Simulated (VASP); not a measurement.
Runs of VASP 6.6.1 on BiTe. The structure is that of space group P6_3/mmc (No. 194), or close to it. The cells are those of the table. 

```tsv
cell	gap on the mesh (eV)	pressure (GPa)
a = 5.506, b = 5.506, c = 6.443 Å, angles 90.0, 90.0, 120.0°, 4 atoms	none	0.0
a = 5.464, b = 5.464, c = 6.411 Å, angles 90.0, 90.0, 120.0°, 4 atoms	none	(a)
a = 5.583, b = 5.583, c = 6.517 Å, angles 90.0, 90.0, 120.0°, 4 atoms	none	(b)
a = 5.644, b = 5.644, c = 6.562 Å, angles 90.0, 90.0, 120.0°, 4 atoms	none	-1.9
a = 5.701, b = 5.701, c = 6.611 Å, angles 90.0, 90.0, 120.0°, 4 atoms	none	-2.6
```

Alike in all rows: task single point; level PBE; potentials or basis VASP PAW PBE potentials, release 64 (Bi_d, Te); no spin polarisation; k mesh 8 × 8 × 4; cutoff (eV) 520; smearing gaussian 0.05 eV.

Fill in the values left out.

(a) 0.7; (b) -1.2.

Caveats: spin-orbit coupling is left out, which moves the levels of the heavy elements.

A k mesh can miss the band edges, and the runs leave out spin-orbit coupling on Bi, Te.

A gap of «none» marks levels without a gap at the run's occupations.

Time and hardware: 5 timed runs behind this (PBE single point; inputs of 4 atoms) needed 2.6 to 3.7 min of wall time each (median 3.1 min), on one MPI rank of Intel Xeon Platinum 8259CL (Skylake/Cascade Lake). Launch command: `mpirun -np 1 vasp_std > vasp.out`. The hosts were shared, so the times are rough.
